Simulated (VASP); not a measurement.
Runs of VASP 6.6.1 on CdS. The structure is cubic, space group F-43m (No. 216). Conventional cell: a = 5.878 Å, b = 5.878 Å, c = 5.878 Å, α = 90.00°, β = 90.00°, γ = 90.00°. Cd (site symmetry -43m) has 4 S at 2.55 Å within 3.4 Å. Within 3.4 Å of S (site symmetry -43m) lie 4 Cd at 2.55 Å. 

```csv
level,potentials or basis,k mesh,cutoff (eV),grid for exact exchange (PRECFOCK),share of exact exchange,screening parameter,gap on the mesh (eV),pressure (GPa)
PBE,"VASP PAW PBE potentials, release 64 (Cd, S)",8 × 8 × 8,500,-,-,-,1.10,1.7
r2SCAN,"VASP PAW PBE potentials, release 64 (Cd, S)",4 × 4 × 4,550,-,-,-,(c),(b)
r2SCAN,"VASP PAW PBE potentials, release 64 (Cd, S)",6 × 6 × 6,550,-,-,-,1.54,0.3
HSE06,"VASP PAW PBE potentials, release 64 (Cd, S)",4 × 4 × 4,400,Normal,0.25,0.2079 1/Å,2.12,(a)
PBE,"VASP PAW PBE potentials, release 64 (Cd, S)",12 × 12 × 12,500,-,-,-,1.10,1.7
LDA,"VASP PAW LDA potentials, release 64 (Cd, S)",6 × 6 × 6,500,-,-,-,0.84,-3.3
```

Alike in all rows: task single point; no spin polarisation; cell as given; smearing gaussian 0.01 eV.

Estimate the missing entries.

(a) 0.2; (b) 0.4; (c) 1.53.

Caveats: some runs use coarse meshes; the structure was generated, so it needn't be the stable form of CdS; the PAW data sets were made with another functional, which shifts forces and pressure a little (at least some runs); the cell stands under tension (at least some runs).

A k mesh can miss the band edges, and the runs leave out spin-orbit coupling on Cd.

Wall time of the runs with 2 atoms in the input: LDA single point, 11 s; PBE single point (2 runs), 18 to 50 s each; r2SCAN single point (2 runs), 38 to 46 s each; HSE06 single point, 3.3 min. They ran on one MPI rank of Intel Xeon 8481C. Launch command: `mpirun -np 1 vasp_std > vasp.out`. This isn't a like-for-like benchmark. The hosts were shared with other jobs, which can slow a run.
